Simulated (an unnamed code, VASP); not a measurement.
## Two plane-wave programs on SnO

The input INCAR:

```
SYSTEM = SnO
ALGO = Normal
DIPOL = 0.5 0.5 0.500
EDIFF = 1E-6
ENCUT = 520
GGA = PE
GGA_COMPAT = .FALSE.
IDIPOL = 3
ISIF = 2
ISMEAR = 0
IVDW = 12
LASPH = .TRUE.
LCHARG = .FALSE.
LDIPOL = .TRUE.
LREAL = .FALSE.
LWAVE = .FALSE.
NBANDS = 28
NELM = 120
NELMDL = -8
PREC = Accurate
SIGMA = 0.01
```

The input KPOINTS:

```
k-points
0
G
  8 8 1
  0 0 0
```

Contents of POSCAR:

```
SnO
1.0
    4.8020000000      0.0000000000      0.0000000000
    0.0000000000      4.8020000000      0.0000000000
    0.0000000000      0.0000000000     30.0000000000
Sn O
2 2
Direct
    0.0000000000      0.0000000000      0.5000000000
    0.5000000000      0.5000000000      0.5000000000
    0.0000000000      0.5000000000      0.5121166667
    0.5000000000      0.0000000000      0.4878833333
```

Input for the unnamed code:

```yaml
crystal:
  lattice:
    - [4.802, 0.0, 0.0]
    - [0.0, 4.802, 0.0]
    - [0.0, 0.0, 30.0]
  atoms:
    - { symbol: Sn, position: [0.0, 0.0, 0.5] }
    - { symbol: Sn, position: [0.5, 0.5, 0.5] }
    - { symbol: O, position: [0.0, 0.5, 0.5121166667] }
    - { symbol: O, position: [0.5, 0.0, 0.4878833333] }
  periodic: [true, true, false]
basis:
  ecutwfc: 420
kpoints:
  mp_grid: { grid: [8, 8, 1] }
hamiltonian:
  xc: pbe
  pseudopotentials: { kind: paw, paw: { folder: soft_1 } }
  dispersion: d3bj
scf:
  occupations: { method: gaussian, width: 0.01 }
output:
  forces: true
  stress: true
  eigenvalues: true
```

Alike in both runs: task single point; functional PBE; dispersion D3(BJ); k mesh 8 × 8 × 1; occupations gaussian, width 0.01 eV; no spin polarisation.

|  | VASP | unnamed code |
| --- | --- | --- |
| version | VASP 6.6.1 | unnamed code |
| potentials or method | VASP PAW PBE potentials, release 64 (Sn_d, O) | scalar-relativistic, plane waves, PAW |
| plane-wave cutoff (eV) | 520 | 420 |
| valence electrons in the cell | 40 | 40 |

The unnamed code gave:

| Property | Result |
| --- | --- |
| gap on the k mesh at the Fermi level (eV) | 0.20 |
| least direct gap on the mesh (eV) | 0.46 |
| rms of the force components (eV/Å) | 0.053 |

Estimate VASP's values.

gap on the k mesh at the Fermi level (eV): 0.19; least direct gap on the mesh (eV): 0.45; rms of the force components (eV/Å): 0.050.

Atom by atom the forces differ by 0.003 eV/Å (rms over components).

Time and hardware:

|  | unnamed code | VASP |
| --- | --- | --- |
| wall time | 22 s | not given |
| run on | 1 thread | 1 core |
| processor | Arm Neoverse V2 | virtual AMD Turin |
| launch command | `dft run input.yaml --threads 1 --pin off --max-ram 3072MiB --backend cpu --events-out ev --progress --plain --runs-dir out` | `mpirun -np 1 vasp_std > vasp.out` |

Each time is that of a single run on a shared host, so it is rough. A run may also have computed things that aren't shown. The unnamed code was a development build. These times show the scale of the cost.
